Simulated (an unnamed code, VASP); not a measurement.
Mn: VASP beside the unnamed code

The input INCAR:

```
  AGGAC = 1.0
  AGGAX = 1.0
  ALDAC = 0.0
  ALDAX = 1.0
  ALGO = Normal
  EDIFF = 1E-7
  ENCUT = 520
  GGA = B5
  ISIF = 2
  ISMEAR = -1
  ISPIN = 2
  LASPH = True
  LCHARG = True
  LELF = True
  LMAXMIX = 4
  LORBIT = 11
  LREAL = False
  LVHAR = True
  LWAVE = False
  MAGMOM = -1.53 1.53
  NBANDS = 24
  NELM = 150
  PREC = Accurate
  SIGMA = 0.05
```

Contents of KPOINTS:

```
k-points
0
Gamma
  12 12 12
```

File POSCAR:

```
Mn
1.0
    0.0000000000      2.5727354554      2.5727354554
    2.5727354554      0.0000000000      2.5727354554
    2.5727354554      2.5727354554      0.0000000000
Mn
2
Direct
    0.1250000000      0.1250000000      0.1250000000
    0.8750000000      0.8750000000      0.8750000000
```

Input for the unnamed code:

```yaml
crystal:
  lattice:
    - [0.0, 2.5727354554, 2.5727354554]
    - [2.5727354554, 0.0, 2.5727354554]
    - [2.5727354554, 2.5727354554, 0.0]
  atoms:
    - { symbol: Mn, position: [0.125, 0.125, 0.125], spin: -1.53 }
    - { symbol: Mn, position: [0.875, 0.875, 0.875], spin: 1.53 }
hamiltonian:
  xc: blyp
  pseudopotentials:
    kind: paw
    paw:
      Mn: "pseudopotentials/Mn.paw"
basis:
  ecutwfc: 420
  fft_grid_basis: typed
kpoints:
  mp_grid: { grid: [12, 12, 12], shift: [0, 0, 0] }
magnetization:
  spin_polarized: true
scf:
  occupations: { method: fermi_dirac, width: 0.05 }
  lower_state_search: "off"
output:
  stress: true
  write_density: true
  write_potential: true
  elf: true
  volumetric_format: npy
```

Alike in both runs: task single point; functional BLYP; k mesh 12 × 12 × 12; occupations fermi-dirac, width 0.05 eV; collinear spin.

```csv
,VASP,unnamed code
version,VASP 6.6.1,unnamed code
potentials or method,"VASP PAW PBE potentials, release 64 (Mn_pv)","plane waves (420 eV) with PAW, scalar-relativistic"
plane-wave cutoff (eV),520,420
valence electrons in the cell,26,30
```

```csv
,VASP,unnamed code,unnamed code less VASP
pressure (GPa),2.2,1.8,-0.36
net moment per atom (μB),0.00,0.00,0.000
size of the moment on the site where the two differ most (μB),2.08,1.93,-0.150
```

VASP's potentials were made for PBE, not for BLYP. Site moments also hang on the region over which each program counts them. VASP's potentials hold 26 valence electrons a cell and the unnamed code's 30, so a difference there can come from the potentials and not from the codes.
